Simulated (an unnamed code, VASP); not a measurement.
# Sr in VASP and in the unnamed code

Contents of INCAR:

```
PREC     = Accurate       # precision mode
ENCUT    = 520            # plane-wave cutoff, eV
EDIFF    = 1E-6           # SCF threshold, eV
ISMEAR   = 0              # smearing method
SIGMA    = 0.15           # smearing width, eV
LREAL    = False          # projectors in reciprocal space
LASPH    = True           # aspherical terms in the spheres
NELM     = 80             # most SCF steps
ALGO     = Fast           # electronic algorithm
ISIF     = 2              # what is computed and relaxed
LWAVE    = False          # write WAVECAR
LCHARG   = False          # write CHGCAR
GGA      = PE             # functional
NBANDS   = 11             # bands
```

Contents of KPOINTS:

```
Automatic mesh
0
Gamma
  14 14 14
```

Contents of POSCAR:

```
Sr
1.0
    0.0000000000      3.2857380000      3.0423500000
    3.2857380000      0.0000000000      3.0423500000
    3.2857380000      3.2857380000      0.0000000000
Sr
1
Direct
    0.0000000000      0.0000000000      0.0000000000
```

Input for the unnamed code:

```yaml
crystal:
  lattice:
    - [0.0, 3.285738, 3.04235]
    - [3.285738, 0.0, 3.04235]
    - [3.285738, 3.285738, 0.0]
  atoms:
    - { symbol: Sr, position: [0.0, 0.0, 0.0] }
basis:
  ecutwfc: 420
kpoints:
  mp_grid: { grid: [14, 14, 14] }
hamiltonian:
  xc: pbe
scf:
  occupations: { method: gaussian, width: 0.15 }
output:
  forces: true
  stress: true
  eigenvalues: true
```

Change from the starting cell: strain +0.080 along x and y, +0.000 along z, atoms carried along.

Alike in both runs: task single point; functional PBE; k mesh 14 × 14 × 14; occupations gaussian, width 0.15 eV; no spin polarisation.

|  | VASP | unnamed code |
| --- | --- | --- |
| version | VASP 6.6.1 | unnamed code |
| potentials or method | VASP PAW PBE potentials, release 64 (Sr_sv) | scalar-relativistic, plane waves, PAW |
| plane-wave cutoff (eV) | 520 | 420 |
| valence electrons in the cell | 10 | 10 |

|  | VASP | unnamed code | unnamed code less VASP |
| --- | --- | --- | --- |
| gap on the k mesh at the Fermi level (eV) | none | none | - |
| pressure (GPa) | -1.6 | -1.6 | 0.00 |
| traceless stress, the component that is largest in VASP (GPa) | 0.15 | 0.15 | 0.000 |

A gap of «none» marks a metal or a gap that the smearing closes.
